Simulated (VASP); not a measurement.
# ZnO (P6_3mc) in VASP: single point with LDA

Aim: the single point of ZnO with LDA.

All numbers are computed with VASP 6.6.1; they aren't measurements. Logs are shortened: lines on timing, memory, paths and dates and some standing lists are left out, and cuts for length are marked.

### Step 1. The cell of the first run

The structure is hexagonal, space group P6_3mc (No. 186). The conventional cell has a = 3.187 Å, b = 3.187 Å, c = 5.153 Å, α = 90.00°, β = 90.00°, γ = 120.00°. Within 2.6 Å of Zn (site symmetry 3m) lie 4 O at 1.94 to 1.95 Å. O (site symmetry 3m) has 4 Zn at 1.94 to 1.95 Å within 2.6 Å.

### Step 2. Single point, LDA

Input file INCAR:

```
PREC = Accurate ; ENCUT = 1340
EDIFF = 1E-6 ; ISMEAR = 0
SIGMA = 0.02 ; LREAL = F
LASPH = T ; NELM = 120
ALGO = Normal ; ISIF = 2
LWAVE = F ; LCHARG = F
NBANDS = 26 ; GGA_COMPAT = F
```

Input file KPOINTS:

```
regular mesh
0
Gamma
  9 9 6
```

Input file POSCAR:

```
ZnO
1.0
    3.1871253464      0.0000000000      0.0000000000
   -1.5935626732      2.7601315150      0.0000000000
    0.0000000000      0.0000000000      5.1525250745
Zn O
2 2
Direct
    0.3333333333      0.6666666667      0.0022872141
    0.6666666667      0.3333333333      0.5022872141
    0.3333333333      0.6666666667      0.3807127859
    0.6666666667      0.3333333333      0.8807127859
```

Potentials or basis: VASP PAW LDA potentials, release 64 (Zn, O_h).

Started as:

```sh
$ cat potpaw_LDA.64/Zn/POTCAR potpaw_LDA.64/O_h/POTCAR > POTCAR
$ mpirun -np 1 vasp_std > vasp.out
```

OUTCAR:

```text
PREC = Accurate
   ENCUT = 1340
   EDIFF = 1E-6
   ISMEAR = 0
   LREAL = F
   LASPH = T
   NELM = 120
   ISIF = 2

 ion  position               nearest neighbor table
   1  0.333  0.667  0.002-   4 1.94   4 1.94   4 1.94   3 1.95
   2  0.667  0.333  0.502-   3 1.94   3 1.94   3 1.94   4 1.95
   3  0.333  0.667  0.381-   2 1.94   2 1.94   2 1.94   1 1.95
   4  0.667  0.333  0.881-   1 1.94   1 1.94   1 1.94   2 1.95

  LATTYP: Found a hexagonal cell.
 ALAT       =     3.1871253464
 C/A-ratio  =     1.6166684753

  Lattice vectors:

 A1 = (   3.1871253464,   0.0000000000,   0.0000000000)
 A2 = (  -1.5935626732,   2.7601315150,   0.0000000000)
 A3 = (   0.0000000000,   0.0000000000,   5.1525250745)

Analysis of symmetry for initial positions (statically):
=====================================================================
 Subroutine PRICEL returns:
 Original cell was already a primitive cell.

 Routine SETGRP: Setting up the symmetry group for a
 hexagonal supercell.

 Subroutine GETGRP returns: Found 12 space group operations
 (whereof  6 operations were pure point group operations)
 out of a pool of 24 trial point group operations.

The static configuration has the point symmetry C_3v.
 The point group associated with its full space group is C_6v.

Analysis of symmetry for dynamics (positions and initial velocities):
=====================================================================
 Subroutine PRICEL returns:
 Original cell was already a primitive cell.

 Routine SETGRP: Setting up the symmetry group for a
 hexagonal supercell.

 Subroutine GETGRP returns: Found 12 space group operations
 (whereof  6 operations were pure point group operations)
 out of a pool of 24 trial point group operations.

The dynamic configuration has the point symmetry C_3v.
 The point group associated with its full space group is C_6v.

 Subroutine INISYM returns: Found 12 space group operations
 (whereof  6 operations are pure point group operations),
 and found     1 'primitive' translations

----------------------------------------------------------------------------------------

                                     Primitive cell

[... 82 lines left out ...]
   NGX,Y,Z   is equivalent  to a cutoff of  20.86, 20.86, 20.65 a.u.
   NGXF,Y,Z  is equivalent  to a cutoff of  41.73, 41.73, 41.30 a.u.
 SYSTEM =  unknown system
   PREC   = accura    normal or accurate (medium, high low for compatibility)
   ISTART =      0    job   : 0-new  1-cont  2-samecut
   ICHARG =      2    charge: 1-file 2-atom 10-const
   ISPIN  =      1    spin polarized calculation?
   LNONCOLLINEAR =      F non collinear calculations
   LSORBIT =      F    spin-orbit coupling
   LASPH  =      T    aspherical Exc in radial PAW
   ENCUT  = 1340.0 eV  98.49 Ry    9.92 a.u.   9.51  9.51 15.38*2*pi/ulx,y,z
   NELM   =    120;   NELMIN=  2; NELMDL= -5     # of ELM steps
   EDIFF  = 0.1E-05   stopping-criterion for ELM
   LREAL  =      F    real-space projection
[... 7 lines left out ...]
   TEBEG  =    0.0;   TEEND  =   0.0 temperature during run
   PSTRESS=    0.0 pullay stress
   NELECT =      36.0000    total number of electrons
   NUPDOWN=      -1.0000    fix difference up-down
   EMIN   =  10.00;   EMAX   =-10.00  energy-range for DOS
   EFERMI =   0.00;   METHOD = LEGACY
   ISMEAR =     0;   SIGMA  =   0.02  broadening in eV -4-tet -1-fermi 0-gaus
   EFERMI_NEDOS =   21; number of points for ismear=-14 and -15
   IALGO  =     38    algorithm
   IMIX   =      4    mixing-type and parameters
     AMIX     =   0.40;   BMIX     =  1.00
     AMIX_MAG =   1.60;   BMIX_MAG =  1.00
  volume/ion in A,a.u.               =      11.33        76.47
  Fermi-wavevector in a.u.,A,eV,Ry     =   1.516094  2.865001 31.273529  2.298540
  Thomas-Fermi vector in A             =   2.625529
   LORBIT       =      0    0 simple, 1 ext, 2 COOP (PROOUT), +10 PAW based schemes
   GGA     = CA    functional components
   LHFCALC =     F    Hartree Fock is set to
   AEXX    =    0.0000 exact exchange contribution
   IVDW    =     0    specifies the selected vdW correction
   LEPSILON=     F    determine dielectric tensor
   LRPA    =     F    only Hartree local field effects (RPA)
 non-spin polarized calculation
 Gauss-broadening in eV      SIGMA  =   0.02
  energy-cutoff  :     1340.00
  volume of cell :       45.33
 maximum number of plane-waves:      5107
 NGX is ok and might be reduce to    40

 number of electron      36.0000001 magnetization

 Free energy of the ion-electron system (eV)
  ---------------------------------------------------
  ext. energy  EPLUGINS =         0.00000000
  ---------------------------------------------------
  free energy    TOTEN  =       -21.17451968 eV

  energy without entropy =      -21.17451968  energy(sigma->0) =      -21.17451968

 E-fermi :   1.8301     XC(G=0): -11.7299

 val. band max:        1.6914425205   @ k =   0.0000   0.0000   0.0000
 cond. band min:       2.5034418947   @ k =   0.0000   0.0000   0.0000
 fundamental gap:      0.8119993742
 Fermi energy:         1.8301126876

 k-point     1 :       0.0000    0.0000    0.0000
  band No.  band energies     occupation
      1     -16.5295      2.00000
      2     -15.6868      2.00000
      3      -4.4312      2.00000
      4      -4.3390      2.00000
      5      -4.3390      2.00000
      6      -4.3008      2.00000
[... 685 lines left out ...]
     25      15.0736      0.00000
     26      16.3702      0.00000

 [... further k-points ...]

------------------------ aborting loop because EDIFF is reached ----------------------------------------

  FORCE on cell =-STRESS in cart. coord.  units (eV):
  Direction    XX          YY          ZZ          XY          YZ          ZX
  --------------------------------------------------------------------------------------
  -------------------------------------------------------------------------------------
  Total        0.3114595      0.3114595      0.3105352      0.0000000      0.0000000      0.0000000
  in kB       11.0093862     11.0093862     10.9767133      0.0000000      0.0000000      0.0000000
  external PRESSURE =      10.9984952 kB  Pullay stress =       0.0000000 kB

 VOLUME and BASIS-vectors are now :
 -----------------------------------------------------------------------------
  energy-cutoff  :     1340.00
  volume of cell :       45.33
      direct lattice vectors                 reciprocal lattice vectors
     3.187125346  0.000000000  0.000000000     0.313762369  0.181150788  0.000000000
    -1.593562673  2.760131515  0.000000000     0.000000000  0.362301577  0.000000000
     0.000000000  0.000000000  5.152525074     0.000000000  0.000000000  0.194079599

 POSITION                                       TOTAL-FORCE (eV/Angst)
 -----------------------------------------------------------------------------------
     -0.00000      1.84009      0.01178         0.000000      0.000000      0.001214
      1.59356      0.92004      2.58805        -0.000000     -0.000000      0.001214
     -0.00000      1.84009      1.96163         0.000000      0.000000     -0.001214
      1.59356      0.92004      4.53789        -0.000000      0.000000     -0.001214
 -----------------------------------------------------------------------------------
    total drift:                               -0.000000      0.000000      0.001339

  FREE ENERGIE OF THE ION-ELECTRON SYSTEM (eV)
  ---------------------------------------------------
  free  energy   TOTEN  =       -21.1745196849 eV

  energy  without entropy=      -21.1745196849  energy(sigma->0) =      -21.17451968
```

OSZICAR:

```text
N       E                     dE             d eps       ncg     rms          rms(c)
DAV:   1     0.450411383060E+03    0.45041E+03   -0.31586E+04  2520   0.386E+03
DAV:   2     0.554944454994E+02   -0.39492E+03   -0.37046E+03  2584   0.679E+02
DAV:   3    -0.197758417539E+02   -0.75270E+02   -0.72298E+02  2902   0.221E+02
DAV:   4    -0.241810146258E+02   -0.44052E+01   -0.43622E+01  2812   0.584E+01
DAV:   5    -0.242269336545E+02   -0.45919E-01   -0.45886E-01  2748   0.598E+00    0.157E+01
DAV:   6    -0.210664577186E+02    0.31605E+01   -0.55544E+00  4056   0.600E+01    0.993E+00
DAV:   7    -0.212465720110E+02   -0.18011E+00   -0.27840E+00  2876   0.166E+01    0.591E+00
DAV:   8    -0.212236790929E+02    0.22893E-01   -0.59411E-01  3368   0.701E+00    0.185E+00
DAV:   9    -0.211727096496E+02    0.50969E-01   -0.91025E-02  3622   0.599E+00    0.448E-01
DAV:  10    -0.211745186011E+02   -0.18090E-02   -0.43749E-02  2516   0.170E+00    0.749E-02
DAV:  11    -0.211745580960E+02   -0.39495E-04   -0.91136E-04  3060   0.626E-01    0.459E-02
DAV:  12    -0.211745206571E+02    0.37439E-04   -0.22916E-04  2958   0.447E-01    0.129E-02
DAV:  13    -0.211745200989E+02    0.55825E-06   -0.19893E-05  3822   0.659E-02    0.767E-03
DAV:  14    -0.211745196849E+02    0.41393E-06   -0.36484E-06  2352   0.223E-02
   1 F= -.21174520E+02 E0= -.21174520E+02  d E =-.614786E-25
```

It took 3.5 min on 1 thread of Intel Xeon Platinum 8488C (Sapphire Rapids), shared host; peak memory 0.37 GiB.

Results:

```
Free energy            : -21.1745 eV
Pressure               : 1.1 GPa
Band gap on the k mesh : 0.81 eV
```

Levels at points of the mesh, in eV from the valence-band top:
| k point | band 16 | band 17 | band 18 | band 19 | band 20 | band 21 |
| --- | --- | --- | --- | --- | --- | --- |
| (0.00, 0.00, 0.00) | -0.10 | 0.00 | 0.00 | 0.81 | 5.30 | 8.20 |
| (0.00, 0.00, 0.50) | -0.43 | -0.43 | -0.43 | 3.50 | 3.50 | 10.06 |
